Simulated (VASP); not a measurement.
# BaCoO3 in VASP: single point with r2SCAN

Aim: the single point of BaCoO3 with r2SCAN.

Everything below comes from runs of VASP 6.6.1. Logs are shortened: lines on timing, memory, paths and dates and some standing lists are left out, and cuts for length are marked.

### 1 The cell of the first run

The cell holds a slab with vacuum, 10 atoms: a = 5.535 Å, b = 5.490 Å, c = 13.691 Å, α = 90.00°, β = 90.00°, γ = 60.92°.

### 2 Single point, r2SCAN

Input file POSCAR:

```
BaCoO3
1.0
    5.5347530000      0.0000000000      0.0000000000
    2.6684680000      4.7977050000      0.0000000000
    0.0000000000      0.0000000000     13.6909050000
O Co Ba
6 2 2
Direct
    0.2885190000      0.8614660000      0.1218470000
    0.8663580000      0.8363900000      0.1160510000
    0.8566220000      0.3033280000      0.1274960000
    0.7155510000      0.1398490000      0.2963290000
    0.1556030000      0.1394330000      0.2980910000
    0.1606450000      0.6887090000      0.3037220000
    0.9943940000      0.9842860000      0.0547970000
    0.0190610000      0.9687130000      0.2080890000
    0.3532690000      0.3192040000      0.1213670000
    0.6873520000      0.6545390000      0.2974530000
```

Input file INCAR.step1:

```
SYSTEM = BaCoO3
  PREC = Accurate
  ENCUT = 520
  ISMEAR = 0
  SIGMA = 0.1322
  LREAL = .FALSE.
  LASPH = .TRUE.
  NELM = 100
  LMAXMIX = 4
  NBANDS = 48
  GGA = PE
  ALGO = Normal
  EDIFF = 1E-4
  LWAVE = .TRUE.
  LCHARG = .FALSE.
```

Input file INCAR.step2:

```
SYSTEM = BaCoO3
  PREC = Accurate
  ENCUT = 520
  EDIFF = 1E-6
  ISMEAR = -1
  SIGMA = 0.1322
  LREAL = .FALSE.
  LASPH = .TRUE.
  NELM = 100
  ALGO = Normal
  ISIF = 2
  LWAVE = .FALSE.
  LCHARG = .FALSE.
  LMAXMIX = 4
  METAGGA = R2SCAN
  LMIXTAU = .TRUE.
  LORBIT = 11
  NBANDS = 48
  ISTART = 1
```

Input file KPOINTS:

```
Automatic mesh
0
Gamma
  4 4 1
  0 0.5 0
```

Potentials or basis: VASP PAW PBE potentials, release 64 (O, Co, Ba_sv).

Launch:

```sh
$ cat potpaw_PBE.64/O/POTCAR potpaw_PBE.64/Co/POTCAR potpaw_PBE.64/Ba_sv/POTCAR > POTCAR
$ cp INCAR.step1 INCAR
$ mpirun -np 1 vasp_std > vasp.out
$ cp INCAR.step2 INCAR
$ mpirun -np 1 vasp_std > vasp.out
```

OUTCAR:

```text
SYSTEM = BaCoO3
   PREC = Accurate
   ENCUT = 520
   EDIFF = 1E-6
   ISMEAR = -1
   LREAL = .FALSE.
   LASPH = .TRUE.
   NELM = 100
   ISIF = 2
   METAGGA = R2SCAN
   LORBIT = 11
   ISTART = 1

 ion  position               nearest neighbor table
   1  0.289  0.861  0.122-   7 1.70   8 1.76   9 2.71   9 2.82  10 3.08
   2  0.866  0.836  0.116-   7 1.56   8 1.85   9 2.79   9 2.81  10 3.02
   3  0.857  0.303  0.127-   7 1.83   8 1.95   9 2.75   9 2.79  10 2.87
   4  0.716  0.140  0.296-   8 1.91  10 2.74  10 2.75   9 2.97
   5  0.156  0.139  0.298-   8 1.91  10 2.75  10 2.85   9 3.01
   6  0.161  0.689  0.304-   8 1.88  10 2.72  10 2.83   9 3.06
   7  0.994  0.984  0.055-   2 1.56   1 1.70   3 1.83   8 2.10   9 3.23   9 3.33   9 3.42
   8  0.019  0.969  0.208-   1 1.76   2 1.85   6 1.88   4 1.91   5 1.91   3 1.95   7 2.10  10 3.30
                             9 3.34   9 3.43  10 3.46   9 3.46  10 3.51
   9  0.353  0.319  0.121-   1 2.71   3 2.75   2 2.79   3 2.79   2 2.81   1 2.82   4 2.97   5 3.01
                             6 3.06   7 3.23   7 3.33   8 3.34   7 3.42   8 3.43   8 3.46  10 3.99
  10  0.687  0.655  0.297-   6 2.72   4 2.74   4 2.75   5 2.75   6 2.83   5 2.85   3 2.87   2 3.02
                             1 3.08   8 3.30   8 3.46   8 3.51   9 3.99   9 4.00   9 4.02

  LATTYP: Found a simple monoclinic cell.
 ALAT       =     5.4898720144
 B/A-ratio  =     2.4938477553
 C/A-ratio  =     1.0081752335
 COS(beta)  =    -0.4860710765

  Lattice vectors:

 A1 = (   2.6684680000,   4.7977050000,   0.0000000000)
 A2 = (   0.0000000000,   0.0000000000, -13.6909050000)
 A3 = (  -5.5347530000,   0.0000000000,   0.0000000000)

Analysis of symmetry for initial positions (statically):
=====================================================================
 Subroutine PRICEL returns:
 Original cell was already a primitive cell.

 Routine SETGRP: Setting up the symmetry group for a
 simple monoclinic supercell.

 Subroutine GETGRP returns: Found  1 space group operations
 (whereof  1 operations were pure point group operations)
 out of a pool of  4 trial point group operations.

The static configuration has the point symmetry C_1 .

Analysis of symmetry for dynamics (positions and initial velocities):
=====================================================================
 Subroutine PRICEL returns:
 Original cell was already a primitive cell.

 Routine SETGRP: Setting up the symmetry group for a
 simple monoclinic supercell.

 Subroutine GETGRP returns: Found  1 space group operations
 (whereof  1 operations were pure point group operations)
 out of a pool of  4 trial point group operations.

The dynamic configuration has the point symmetry C_1 .

 Subroutine INISYM returns: Found  1 space group operations
 (whereof  1 operations are pure point group operations),
 and found     1 'primitive' translations

----------------------------------------------------------------------------------------

                                     Primitive cell

  volume of cell :     363.5498

  direct lattice vectors                    reciprocal lattice vectors
     5.534753000  0.000000000  0.000000000     0.180676536 -0.100491705  0.000000000
     2.668468000  4.797705000  0.000000000     0.000000000  0.208432990  0.000000000
     0.000000000  0.000000000 13.690905000     0.000000000  0.000000000  0.073041190

  length of vectors
     5.534753000  5.489872014 13.690905000     0.206742820  0.208432990  0.073041190

  position of ions in fractional coordinates (direct lattice)
     0.288519000  0.861466000  0.121847000
     0.866358000  0.836390000  0.116051000
     0.856622000  0.303328000  0.127496000
     0.715551000  0.139849000  0.296329000
     0.155603000  0.139433000  0.298091000
     0.160645000  0.688709000  0.303722000
     0.994394000  0.984286000  0.054797000
     0.019061000  0.968713000  0.208089000
     0.353269000  0.319204000  0.121367000
     0.687352000  0.654539000  0.297453000

  ion indices of the primitive-cell ions
   primitive index   ion index
[... 24 lines left out ...]
     0.000000000  0.000000000  0.073041190     0.000000000  0.000000000  1.000000000

  Length of vectors
     0.051685705  0.052108248  0.073041190

  Shift w.r.t. Gamma in fractional coordinates (k-lattice)
     0.000000000  0.500000000  0.000000000

 Subroutine IBZKPT returns following result:
 ===========================================

 Found      8 irreducible k-points:

 Following reciprocal coordinates:
            Coordinates               Weight
  0.000000  0.125000  0.000000      2.000000
  0.250000  0.125000  0.000000      2.000000
  0.500000  0.125000  0.000000      2.000000
 -0.250000  0.125000  0.000000      2.000000
  0.000000  0.375000  0.000000      2.000000
  0.250000  0.375000  0.000000      2.000000
  0.500000  0.375000  0.000000      2.000000
 -0.250000  0.375000  0.000000      2.000000
   k-points           NKPTS =      8   k-points in BZ     NKDIM =      8   number of bands    NBANDS=     48
   number of dos      NEDOS =    301   number of ions     NIONS =     10
   total plane-waves  NPLWV = 190512
   dimension x,y,z NGX =    42 NGY =   42 NGZ =  108
   dimension x,y,z NGXF=    84 NGYF=   84 NGZF=  216
   ions per type =               6   2   2
   NGX,Y,Z   is equivalent  to a cutoff of  12.62, 12.72, 13.11 a.u.
   NGXF,Y,Z  is equivalent  to a cutoff of  25.23, 25.44, 26.23 a.u.
 SYSTEM =  BaCoO3
   PREC   = accura    normal or accurate (medium, high low for compatibility)
   ISTART =      1    job   : 0-new  1-cont  2-samecut
   ICHARG =      0    charge: 1-file 2-atom 10-const
   ISPIN  =      1    spin polarized calculation?
   LNONCOLLINEAR =      F non collinear calculations
   LSORBIT =      F    spin-orbit coupling
   LASPH  =      T    aspherical Exc in radial PAW
   ENCUT  =  520.0 eV  38.22 Ry    6.18 a.u.  10.29 10.21 25.46*2*pi/ulx,y,z
   NELM   =    100;   NELMIN=  2; NELMDL=  0     # of ELM steps
   EDIFF  = 0.1E-05   stopping-criterion for ELM
   LREAL  =      F    real-space projection
   EDIFFG = 0.1E-04   stopping-criterion for IOM
   NSW    =      0    number of steps for IOM
   IBRION =     -1    ionic relax: 0-MD 1-quasi-New 2-CG
   NFREE  =      0    steps in history (QN), initial steepest desc. (CG)
   ISIF   =      2    stress and relaxation
   ISYM   =      2    0-nonsym 1-usesym 2-fastsym
   POTIM  = 0.5000    time-step for ionic-motion
   TEBEG  =    0.0;   TEEND  =   0.0 temperature during run
   PSTRESS=    0.0 pullay stress
   NELECT =      74.0000    total number of electrons
   NUPDOWN=      -1.0000    fix difference up-down
   EMIN   =  10.00;   EMAX   =-10.00  energy-range for DOS
   EFERMI =   0.00;   METHOD = LEGACY
   ISMEAR =    -1;   SIGMA  =   0.13  broadening in eV -4-tet -1-fermi 0-gaus
   EFERMI_NEDOS =   21; number of points for ismear=-14 and -15
   IALGO  =     38    algorithm
   IMIX   =      4    mixing-type and parameters
     AMIX     =   0.40;   BMIX     =  1.00
     AMIX_MAG =   1.60;   BMIX_MAG =  1.00
  volume/ion in A,a.u.               =      36.35       245.34
  Fermi-wavevector in a.u.,A,eV,Ry     =   0.963010  1.819825 12.617881  0.927388
  Thomas-Fermi vector in A             =   2.092518
   LORBIT       =     11    0 simple, 1 ext, 2 COOP (PROOUT), +10 PAW based schemes
   METAGGA = R2SCAN    functional components
   LHFCALC =     F    Hartree Fock is set to
   AEXX    =    0.0000 exact exchange contribution
   IVDW    =     0    specifies the selected vdW correction
   LEPSILON=     F    determine dielectric tensor
   LRPA    =     F    only Hartree local field effects (RPA)
 non-spin polarized calculation
  energy-cutoff  :      520.00
  volume of cell :      363.55
 maximum number of plane-waves:      9817
 NGX is ok and might be reduce to    42
   NGX = 21   NGY = 21   NGZ = 51

 number of electron      73.9999997 magnetization

 Free energy of the ion-electron system (eV)
  ---------------------------------------------------
  ext. energy  EPLUGINS =         0.00000000
  ---------------------------------------------------
  free energy    TOTEN  =      -126.08773039 eV

  energy without entropy =     -125.54216889  energy(sigma->0) =     -125.81494964

 E-fermi :  -1.3633     XC(G=0):  -5.0491

 val. band max:       -1.3689879277   @ k =   0.5000   0.1250   0.0000
 cond. band min:      -1.3453387346   @ k =   0.2500   0.3750   0.0000
 fundamental gap:      0.0236491931
 Fermi energy:        -1.3632854051

 k-point     1 :       0.0000    0.1250    0.0000
  band No.  band energies     occupation
      1     -29.0326      2.00000
      2     -27.8695      2.00000
      3     -22.6563      2.00000
      4     -21.8330      2.00000
      5     -20.6631      2.00000
      6     -19.1925      2.00000
[... 397 lines left out ...]
     47       4.4831      0.00000
     48       4.8684      0.00000

------------------------ aborting loop because EDIFF is reached ----------------------------------------

  FORCE on cell =-STRESS in cart. coord.  units (eV):
  Direction    XX          YY          ZZ          XY          YZ          ZX
  --------------------------------------------------------------------------------------
  -------------------------------------------------------------------------------------
  Total       10.1684935      3.9572824      5.4062637      1.7073367     -3.2090007     -3.5579525
  in kB       44.8129212     17.4398879     23.8256009      7.5242951    -14.1421831    -15.6800265
  external PRESSURE =      28.6928033 kB  Pullay stress =       0.0000000 kB

 VOLUME and BASIS-vectors are now :
 -----------------------------------------------------------------------------
  energy-cutoff  :      520.00
  volume of cell :      363.55
      direct lattice vectors                 reciprocal lattice vectors
     5.534753000  0.000000000  0.000000000     0.180676536 -0.100491705  0.000000000
     2.668468000  4.797705000  0.000000000     0.000000000  0.208432990  0.000000000
     0.000000000  0.000000000 13.690905000     0.000000000  0.000000000  0.073041190

 POSITION                                       TOTAL-FORCE (eV/Angst)
 -----------------------------------------------------------------------------------
      3.89568      4.13306      1.66820         2.466055     -1.767716     -1.534561
      7.02696      4.01275      1.58884        -5.354415     -3.526445      1.631049
      5.55061      1.45528      1.74554        -0.243054     -0.536919     -1.811936
      4.33358      0.67095      4.05701        -0.203056     -0.175203     -1.644024
      1.23330      0.66896      4.08114         0.196871     -0.178141     -1.531028
      2.72693      3.30422      4.15823         0.041493      0.170192     -2.101064
      8.13026      4.72231      0.75022         3.617859      4.682654     -5.487884
      2.69048      4.64760      2.84893        -0.040884      1.223552     10.040038
      2.80704      1.53145      1.66162        -0.194183      0.178046      1.670828
      5.55094      3.14029      4.07240        -0.286685     -0.070020      0.768581
 -----------------------------------------------------------------------------------
    total drift:                               -0.001867     -0.000394     -0.001258

  FREE ENERGIE OF THE ION-ELECTRON SYSTEM (eV)
  ---------------------------------------------------
  free  energy   TOTEN  =      -126.0877303944 eV

  energy  without entropy=     -125.5421688919  energy(sigma->0) =     -125.81494964

 total charge

# of ion       s       p       d       tot
------------------------------------------
    1        1.587   3.467   0.000   5.054
    2        1.594   3.493   0.000   5.087
    3        1.583   3.392   0.000   4.975
    4        1.591   3.284   0.000   4.875
    5        1.593   3.263   0.000   4.856
    6        1.592   3.273   0.000   4.865
    7        0.577   0.741   7.655   8.972
    8        0.500   0.831   7.331   8.662
    9        2.015   5.637   0.274   7.925
   10        2.008   5.636   0.240   7.885
--------------------------------------------------
tot         14.639  33.016  15.500  63.155
```

Wall time 12 min (1 thread of Intel Xeon 6975P-C (Granite Rapids), shared host); peak memory 0.54 GiB.

What came out:

```
Free energy                                           : -126.0877 eV
Largest force                                         : 10.114 eV/Å
Band gap on the k mesh                                : zero (bands 37 and 38 overlap by 0.05 eV)
Valence electrons inside the program's atomic spheres : O 5.05, 5.09, 4.97, 4.88, 4.86, 4.87; Co 8.97, 8.66; Ba 7.92, 7.88
```

Forces in eV/Å, atoms in the order of the input:
```
O    2.466 -1.768 -1.535
O   -5.354 -3.526  1.631
O   -0.243 -0.537 -1.812
O   -0.203 -0.175 -1.644
O    0.197 -0.178 -1.531
O    0.041  0.170 -2.101
Co   3.618  4.683 -5.488
Co  -0.041  1.224 10.040
Ba  -0.194  0.178  1.671
Ba  -0.287 -0.070  0.769
```

Levels at points of the mesh, in eV from the Fermi level:
| k point | band 35 | band 36 | band 37 | band 38 | band 39 | band 40 |
| --- | --- | --- | --- | --- | --- | --- |
| (0.00, 0.12, 0.00) | -0.29 | -0.21 | -0.03 | 0.17 | 0.63 | 0.89 |

Caveat: the PAW data sets were made with another functional, which shifts forces and pressure a little; spin-orbit coupling is left out, which moves the levels of the heavy elements; the run has no spin polarisation; semilocal functionals often make such compounds metallic where correlation or magnetic order opens a gap, which also shifts bond lengths.
